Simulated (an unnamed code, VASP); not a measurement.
# Sc in VASP and in the unnamed code

The input INCAR:

```
ALGO = Normal
EDIFF = 1E-6
ENCUT = 500
GGA = CA
GGA_COMPAT = F
ISIF = 2
ISMEAR = 0
LASPH = T
LCHARG = F
LREAL = F
LWAVE = F
NBANDS = 18
NELM = 120
PREC = Accurate
SIGMA = 0.3
```

Contents of KPOINTS:

```
k-points
0
Gamma
  11 11 6
```

Contents of POSCAR:

```
Sc
1.0
    3.2269060027      0.0000000000      0.0000000000
   -1.6134530014      2.7945825740      0.0000000000
    0.0000000000      0.0000000000      5.0094253455
Sc
2
Direct
    0.3333333333      0.6666666667      0.2500000000
    0.6666666667      0.3333333333      0.7500000000
```

Input for the unnamed code:

```yaml
crystal:
  lattice:
    - [3.2269060027, 0.0, 0.0]
    - [-1.6134530014, 2.794582574, 0.0]
    - [0.0, 0.0, 5.0094253455]
  atoms:
    - { symbol: Sc, position: [0.3333333333, 0.6666666667, 0.25] }
    - { symbol: Sc, position: [0.6666666667, 0.3333333333, 0.75] }
hamiltonian:
  xc: lda
  pseudopotentials:
    kind: paw
    paw:
      Sc: "pseudopotentials/Sc.paw"
basis:
  ecutwfc: 420
  fft_grid_basis: typed
kpoints:
  mp_grid: { grid: [11, 11, 6], shift: [0, 0, 0] }
magnetization:
  spin_polarized: false
scf:
  occupations: { method: gaussian, width: 0.3 }
  lower_state_search: "off"
output:
  stress: true
```

Alike in both runs: task single point; functional LDA; k mesh 11 × 11 × 6; occupations gaussian, width 0.3 eV; no spin polarisation.

|  | VASP | unnamed code |
| --- | --- | --- |
| version | VASP 6.6.1 | unnamed code |
| potentials or method | VASP PAW LDA potentials, release 64 (Sc_sv), cutoff 500 eV | plane waves (420 eV) with PAW, scalar-relativistic |
| valence electrons in the cell | 22 | 22 |

```csv
,VASP,unnamed code,unnamed code less VASP
pressure (GPa),0.1,0.1,-0.08
"traceless stress, the component that is largest in VASP (GPa)",0.10,0.10,-0.002
```

LDA's correlation is that of Perdew and Zunger in VASP and of Perdew and Wang (1992) in the unnamed code.

How long it took:

|  | VASP | unnamed code |
| --- | --- | --- |
| wall time | not given | 0.91 s |
| run on | 1 core | 2 threads |
| processor | Intel Xeon 6975P-C (Granite Rapids) | Arm Neoverse V2 |
| launch command | `mpirun -np 1 vasp_std > vasp.out` | `dft run input.yaml --threads 2 --pin off --max-ram 5120MiB --backend cpu --events-out ev --progress --plain --runs-dir out` |

Each time is that of a single run on a shared host, so it is rough. A time includes anything else that the run computed. The unnamed code was a development build.
